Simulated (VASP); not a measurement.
# PbF2 (I4/mmm) in VASP: a series of runs

Runs on PbF2. Level: LDA. Tasks: single point.

All numbers are computed with VASP 6.6.1; they aren't measurements. Logs are shortened: lines on timing, memory, paths and dates and some standing lists are left out, and cuts for length are marked.

## 1. The cell of the first run

The structure is tetragonal, space group I4/mmm (No. 139). The conventional cell has a = 4.200 Å, b = 4.200 Å, c = 5.821 Å, α = 90.00°, β = 90.00°, γ = 90.00°. Pb (site symmetry 4/mmm) has 8 F at 2.55 Å within 3.4 Å. F (site symmetry -4m2) has 4 Pb at 2.55 Å and 6 F at 2.91 to 2.97 Å within 3.4 Å.

## 2. Single point, LDA (zz strain of -2 %)

Input file INCAR:

```
SYSTEM = PbF2
  ALGO = Normal
  EDIFF = 1E-6
  ENCUT = 600
  GGA_COMPAT = .False.
  ISIF = 2
  ISMEAR = -1
  LASPH = .True.
  LCHARG = .True.
  LELF = .True.
  LREAL = .False.
  LVHAR = .True.
  LWAVE = .False.
  NBANDS = 21
  NELM = 120
  PREC = Accurate
  SIGMA = 0.03
```

Input file KPOINTS:

```
k-points
0
Gamma
  7 7 7
  0 0 0
```

Input file POSCAR:

```
PbF2
1.0
    0.0000000000      2.9698500000      2.9104530000
    2.9698500000      0.0000000000      2.9104530000
    2.9698500000      2.9698500000      0.0000000000
Pb F
1 2
Direct
    0.0000000000      0.0000000000      0.0000000000
    0.2500000000      0.2500000000      0.2500000000
    0.7500000000      0.7500000000      0.7500000000
```

Potentials or basis: VASP PAW LDA potentials, release 64 (Pb_d, F).

Command:

```bash
$ cat potpaw_LDA.64/Pb_d/POTCAR potpaw_LDA.64/F/POTCAR > POTCAR
$ mpirun -np 1 vasp_std > vasp.out
```

OUTCAR:

```text
SYSTEM = PbF2
   EDIFF = 1E-6
   ENCUT = 600
   ISIF = 2
   ISMEAR = -1
   LASPH = .True.
   LREAL = .False.
   NELM = 120
   PREC = Accurate

 ion  position               nearest neighbor table
   1  0.000  0.000  0.000-   3 2.55   3 2.55   3 2.55   2 2.55   2 2.55   2 2.55   3 2.55   2 2.55

   2  0.250  0.250  0.250-   1 2.55   1 2.55   1 2.55   1 2.55
   3  0.750  0.750  0.750-   1 2.55   1 2.55   1 2.55   1 2.55

  LATTYP: Found a body centered tetragonal cell.
 ALAT       =     4.2000021482
 C/A-ratio  =     1.3859292911

  Lattice vectors:

 A1 = (   0.0000000000,  -2.9698500000,  -2.9104530000)
 A2 = (   0.0000000000,   2.9698500000,  -2.9104530000)
 A3 = (   2.9698500000,   0.0000000000,   2.9104530000)

Analysis of symmetry for initial positions (statically):
=====================================================================
 Subroutine PRICEL returns:
 Original cell was already a primitive cell.

 Routine SETGRP: Setting up the symmetry group for a
 body centered tetragonal supercell.

 Subroutine GETGRP returns: Found 16 space group operations
 (whereof 16 operations were pure point group operations)
 out of a pool of 16 trial point group operations.

The static configuration has the point symmetry D_4h.

Analysis of symmetry for dynamics (positions and initial velocities):
=====================================================================
 Subroutine PRICEL returns:
 Original cell was already a primitive cell.

 Routine SETGRP: Setting up the symmetry group for a
 body centered tetragonal supercell.

 Subroutine GETGRP returns: Found 16 space group operations
 (whereof 16 operations were pure point group operations)
 out of a pool of 16 trial point group operations.

The dynamic configuration has the point symmetry D_4h.

 Subroutine INISYM returns: Found 16 space group operations
 (whereof 16 operations are pure point group operations),
 and found     1 'primitive' translations

----------------------------------------------------------------------------------------

                                     Primitive cell

  volume of cell :      51.3404

  direct lattice vectors                    reciprocal lattice vectors
     0.000000000  2.969850000  2.910453000    -0.168358671  0.168358671  0.171794563
     2.969850000  0.000000000  2.910453000     0.168358671 -0.168358671  0.171794563
     2.969850000  2.969850000  0.000000000     0.168358671  0.168358671 -0.171794563

  length of vectors
     4.158214243  4.158214243  4.200002148     0.293602889  0.293602889  0.293602889

  position of ions in fractional coordinates (direct lattice)
     0.000000000  0.000000000  0.000000000
     0.250000000  0.250000000  0.250000000
     0.750000000  0.750000000  0.750000000

  ion indices of the primitive-cell ions
   primitive index   ion index
                 1           1
                 2           2
                 3           3

----------------------------------------------------------------------------------------

 KPOINTS: k-points

Automatic generation of k-mesh.
 Grid dimensions read from file:
 generate k-points for:    7    7    7

 Generating k-lattice:

  Cartesian coordinates                     Fractional coordinates (reciprocal lattice)
    -0.024051239  0.024051239  0.024542080     0.142857143  0.000000000  0.000000000
     0.024051239 -0.024051239  0.024542080     0.000000000  0.142857143  0.000000000
     0.024051239  0.024051239 -0.024542080     0.000000000  0.000000000  0.142857143

  Length of vectors
     0.041943270  0.041943270  0.041943270

  Shift w.r.t. Gamma in fractional coordinates (k-lattice)
     0.000000000  0.000000000  0.000000000

 Subroutine IBZKPT returns following result:
 ===========================================

 Found     40 irreducible k-points:

 Following reciprocal coordinates:
            Coordinates               Weight
  0.000000  0.000000  0.000000      1.000000
  0.142857  0.000000  0.000000      8.000000
  0.285714 -0.000000  0.000000      8.000000
  0.428571  0.000000  0.000000      8.000000
  0.142857  0.142857  0.000000      2.000000
  0.285714  0.142857  0.000000      8.000000
[... 16 lines left out ...]
  0.428571  0.285714  0.142857      8.000000
 -0.428571  0.285714  0.142857     16.000000
 [... further k-points ...]
   k-points           NKPTS =     40   k-points in BZ     NKDIM =     40   number of bands    NBANDS=     21
   number of dos      NEDOS =    301   number of ions     NIONS =      3
   total plane-waves  NPLWV =  46656
   dimension x,y,z NGX =    36 NGY =   36 NGZ =   36
   dimension x,y,z NGXF=    72 NGYF=   72 NGZF=   72
   ions per type =               1   2
   NGX,Y,Z   is equivalent  to a cutoff of  14.39, 14.39, 14.25 a.u.
   NGXF,Y,Z  is equivalent  to a cutoff of  28.79, 28.79, 28.50 a.u.
 SYSTEM =  PbF2
   PREC   = accura    normal or accurate (medium, high low for compatibility)
   ISTART =      0    job   : 0-new  1-cont  2-samecut
   ICHARG =      2    charge: 1-file 2-atom 10-const
   ISPIN  =      1    spin polarized calculation?
   LNONCOLLINEAR =      F non collinear calculations
   LSORBIT =      F    spin-orbit coupling
   LASPH  =      T    aspherical Exc in radial PAW
   ENCUT  =  600.0 eV  44.10 Ry    6.64 a.u.   8.30  8.30  8.39*2*pi/ulx,y,z
   NELM   =    120;   NELMIN=  2; NELMDL= -5     # of ELM steps
   EDIFF  = 0.1E-05   stopping-criterion for ELM
   LREAL  =      F    real-space projection
   EDIFFG = 0.1E-04   stopping-criterion for IOM
   NSW    =      0    number of steps for IOM
   IBRION =     -1    ionic relax: 0-MD 1-quasi-New 2-CG
   NFREE  =      0    steps in history (QN), initial steepest desc. (CG)
   ISIF   =      2    stress and relaxation
   ISYM   =      2    0-nonsym 1-usesym 2-fastsym
   POTIM  = 0.5000    time-step for ionic-motion
   TEBEG  =    0.0;   TEEND  =   0.0 temperature during run
   PSTRESS=    0.0 pullay stress
   NELECT =      28.0000    total number of electrons
   NUPDOWN=      -1.0000    fix difference up-down
   EMIN   =  10.00;   EMAX   =-10.00  energy-range for DOS
   EFERMI =   0.00;   METHOD = LEGACY
   ISMEAR =    -1;   SIGMA  =   0.03  broadening in eV -4-tet -1-fermi 0-gaus
   EFERMI_NEDOS =   21; number of points for ismear=-14 and -15
   IALGO  =     38    algorithm
   IMIX   =      4    mixing-type and parameters
     AMIX     =   0.40;   BMIX     =  1.00
     AMIX_MAG =   1.60;   BMIX_MAG =  1.00
  volume/ion in A,a.u.               =      17.11       115.49
  Fermi-wavevector in a.u.,A,eV,Ry     =   1.337543  2.527589 24.341099  1.789020
  Thomas-Fermi vector in A             =   2.466083
   LORBIT       =      0    0 simple, 1 ext, 2 COOP (PROOUT), +10 PAW based schemes
   GGA     = CA    functional components
   LHFCALC =     F    Hartree Fock is set to
   AEXX    =    0.0000 exact exchange contribution
   IVDW    =     0    specifies the selected vdW correction
   LEPSILON=     F    determine dielectric tensor
   LRPA    =     F    only Hartree local field effects (RPA)
 non-spin polarized calculation
  energy-cutoff  :      600.00
  volume of cell :       51.34
 maximum number of plane-waves:      1735
 NGX is ok and might be reduce to    36

 number of electron      28.0000009 magnetization

 Free energy of the ion-electron system (eV)
  ---------------------------------------------------
  ext. energy  EPLUGINS =         0.00000000
  ---------------------------------------------------
  free energy    TOTEN  =       -15.93363409 eV

  energy without entropy =      -15.93363409  energy(sigma->0) =      -15.93363409

 E-fermi :   2.3680     XC(G=0): -10.1347

 val. band max:        1.7040335104   @ k =  -0.2857   0.1429   0.4286
 cond. band min:       5.8737186879   @ k =   0.4286   0.4286   0.0000
 fundamental gap:      4.1696851775
 Fermi energy:         2.3679836172

 k-point     1 :       0.0000    0.0000    0.0000
  band No.  band energies     occupation
      1     -19.1444      2.00000
      2     -18.4453      2.00000
      3     -12.6835      2.00000
      4     -12.6835      2.00000
      5     -12.6698      2.00000
      6     -12.6021      2.00000
[... 13 lines left out ...]
     20      16.7473      0.00000
     21      18.8595      0.00000

 k-point     2 :       0.1429    0.0000    0.0000
  band No.  band energies     occupation
      1     -19.1006      2.00000
      2     -18.4857      2.00000
      3     -12.6743      2.00000
      4     -12.6666      2.00000
      5     -12.6304      2.00000
      6     -12.6024      2.00000
[... 13 lines left out ...]
     20      16.1877      0.00000
     21      18.1596      0.00000

 k-point     3 :       0.2857   -0.0000    0.0000
  band No.  band energies     occupation
      1     -18.9898      2.00000
      2     -18.5854      2.00000
      3     -12.6606      2.00000
      4     -12.6535      2.00000
      5     -12.5951      2.00000
      6     -12.5882      2.00000
[... 13 lines left out ...]
     20      15.5354      0.00000
     21      16.7834      0.00000

 k-point     4 :       0.4286    0.0000    0.0000
  band No.  band energies     occupation
      1     -18.8608      2.00000
      2     -18.7020      2.00000
      3     -12.6574      2.00000
      4     -12.6522      2.00000
      5     -12.5804      2.00000
      6     -12.5736      2.00000
[... 13 lines left out ...]
     20      15.2356      0.00000
     21      15.8743      0.00000

 k-point     5 :       0.1429    0.1429    0.0000
  band No.  band energies     occupation
      1     -19.0834      2.00000
      2     -18.5019      2.00000
      3     -12.6651      2.00000
      4     -12.6651      2.00000
      5     -12.6154      2.00000
      6     -12.6095      2.00000
[... 13 lines left out ...]
     20      16.5283      0.00000
     21      18.4310      0.00000

 k-point     6 :       0.2857    0.1429    0.0000
  band No.  band energies     occupation
      1     -18.9952      2.00000
      2     -18.5803      2.00000
      3     -12.6482      2.00000
      4     -12.6440      2.00000
      5     -12.6110      2.00000
      6     -12.5833      2.00000
[... 13 lines left out ...]
     20      16.2139      0.00000
     21      17.8238      0.00000

 k-point     7 :       0.4286    0.1429    0.0000
  band No.  band energies     occupation
      1     -18.8762      2.00000
      2     -18.6850      2.00000
      3     -12.6426      2.00000
      4     -12.6377      2.00000
      5     -12.5864      2.00000
      6     -12.5720      2.00000
[... 13 lines left out ...]
     20      16.7098      0.00000
     21      17.0196      0.00000
[... 291 lines left out ...]
      1     -18.8136      2.00000
      2     -18.7423      2.00000
      3     -12.6402      2.00000
      4     -12.6366      2.00000
      5     -12.5808      2.00000
      6     -12.5642      2.00000
[... 13 lines left out ...]
     20      16.4162      0.00000
     21      17.0922      0.00000

 k-point    21 :      -0.2857    0.0000    0.1429
  band No.  band energies     occupation
      1     -18.9199      2.00000
      2     -18.6461      2.00000
      3     -12.6422      2.00000
      4     -12.6375      2.00000
      5     -12.5999      2.00000
      6     -12.5703      2.00000
[... 13 lines left out ...]
     20      16.2222      0.00000
     21      17.6910      0.00000

 k-point    22 :      -0.1429   -0.0000    0.1429
  band No.  band energies     occupation
      1     -19.0340      2.00000
      2     -18.5459      2.00000
      3     -12.6568      2.00000
      4     -12.6520      2.00000
      5     -12.6070      2.00000
      6     -12.5879      2.00000
[... 13 lines left out ...]
     20      15.9070      0.00000
     21      18.4393      0.00000

 k-point    23 :       0.4286    0.2857    0.1429
  band No.  band energies     occupation
      1     -18.9075      2.00000
      2     -18.6551      2.00000
      3     -12.6307      2.00000
      4     -12.6245      2.00000
      5     -12.6066      2.00000
      6     -12.5681      2.00000
[... 13 lines left out ...]
     20      17.4978      0.00000
     21      17.6211      0.00000

 k-point    24 :      -0.4286    0.2857    0.1429
  band No.  band energies     occupation
      1     -18.8113      2.00000
      2     -18.7384      2.00000
      3     -12.6279      2.00000
      4     -12.6167      2.00000
      5     -12.5837      2.00000
      6     -12.5450      2.00000
[... 13 lines left out ...]
     20      17.8560      0.00000
     21      18.1753      0.00000

 [... further k-points ...]

------------------------ aborting loop because EDIFF is reached ----------------------------------------

  FORCE on cell =-STRESS in cart. coord.  units (eV):
  Direction    XX          YY          ZZ          XY          YZ          ZX
  --------------------------------------------------------------------------------------
  -------------------------------------------------------------------------------------
  Total       -1.2876640     -1.2876640     -0.9307277      0.0000000      0.0000000      0.0000000
  in kB      -40.1840323    -40.1840323    -29.0451474      0.0000000      0.0000000      0.0000000
  external PRESSURE =     -36.4710707 kB  Pullay stress =       0.0000000 kB

 VOLUME and BASIS-vectors are now :
 -----------------------------------------------------------------------------
  energy-cutoff  :      600.00
  volume of cell :       51.34
      direct lattice vectors                 reciprocal lattice vectors
     0.000000000  2.969850000  2.910453000    -0.168358671  0.168358671  0.171794563
     2.969850000  0.000000000  2.910453000     0.168358671 -0.168358671  0.171794563
     2.969850000  2.969850000  0.000000000     0.168358671  0.168358671 -0.171794563

 POSITION                                       TOTAL-FORCE (eV/Angst)
 -----------------------------------------------------------------------------------
      0.00000      0.00000      0.00000         0.000000     -0.000000      0.000000
      1.48493      1.48493      1.45523        -0.000000     -0.000000      0.000000
      4.45477      4.45477      4.36568         0.000000      0.000000     -0.000000
 -----------------------------------------------------------------------------------
    total drift:                                0.000000      0.000000      0.000000

  FREE ENERGIE OF THE ION-ELECTRON SYSTEM (eV)
  ---------------------------------------------------
  free  energy   TOTEN  =       -15.9336340860 eV

  energy  without entropy=      -15.9336340860  energy(sigma->0) =      -15.93363409
```

Run time: 67 s. Hardware: 1 thread of Intel Xeon 8481C, shared host; peak memory 0.2 GiB.

What came out:

- Free energy: -15.9336 eV
- Pressure: -3.6 GPa
- Band gap on the k mesh: 4.17 eV (least direct gap 4.47 eV)

Caveat: the cell differs from its parent crystal (zz strain of -2 %); the cell stands under tension; spin-orbit coupling is left out, which moves the levels of the heavy elements.

## 3. Single point, LDA (zz strain of -1 %)

Input file INCAR:

```
SYSTEM = PbF2
PREC = Accurate
ENCUT = 600
EDIFF = 1E-6
ISMEAR = -1
SIGMA = 0.03
LREAL = .FALSE.
LASPH = .TRUE.
NELM = 120
ALGO = Normal
ISIF = 2
LWAVE = .FALSE.
LCHARG = .FALSE.
NBANDS = 21
GGA_COMPAT = .FALSE.
```

Input file KPOINTS:

```
regular mesh
0
G
  7 7 7
  0 0 0
```

Input file POSCAR:

```
PbF2
1.0
    0.0000000000      2.9698500000      2.9401515000
    2.9698500000      0.0000000000      2.9401515000
    2.9698500000      2.9698500000      0.0000000000
Pb F
1 2
Direct
    0.0000000000      0.0000000000      0.0000000000
    0.2500000000      0.2500000000      0.2500000000
    0.7500000000      0.7500000000      0.7500000000
```

Potentials or basis: VASP PAW LDA potentials, release 64 (Pb_d, F).

Command:

```bash
$ cat potpaw_LDA.64/Pb_d/POTCAR potpaw_LDA.64/F/POTCAR > POTCAR
$ mpirun -np 1 vasp_std > vasp.out
```

Run time: 62 s. Hardware: 1 thread of Intel Xeon 8481C, shared host; peak memory 0.2 GiB.

It converged, with:

```yaml
Free_energy: -15.9235 eV
Pressure: -4.3 GPa
Band_gap_on_the_k_mesh: 4.22 eV (least direct gap 4.48 eV)
```

Stress tensor (GPa, compression positive):
```
-4.52  0.00  0.00
 0.00 -4.52  0.00
 0.00  0.00 -3.97
```

Levels at points of the mesh, in eV from the valence-band top:
| k point | band 10 | band 11 | band 12 | band 13 | band 14 | band 15 | band 16 | band 17 | band 18 | band 19 |
| --- | --- | --- | --- | --- | --- | --- | --- | --- | --- | --- |
| (0.00, 0.00, 0.00) | -2.53 | -2.53 | -2.06 | -2.06 | -1.98 | 6.54 | 6.58 | 6.58 | 10.26 | 14.73 |

Caveat: the cell differs from its parent crystal (zz strain of -1 %); the cell stands under tension; spin-orbit coupling is left out, which moves the levels of the heavy elements.
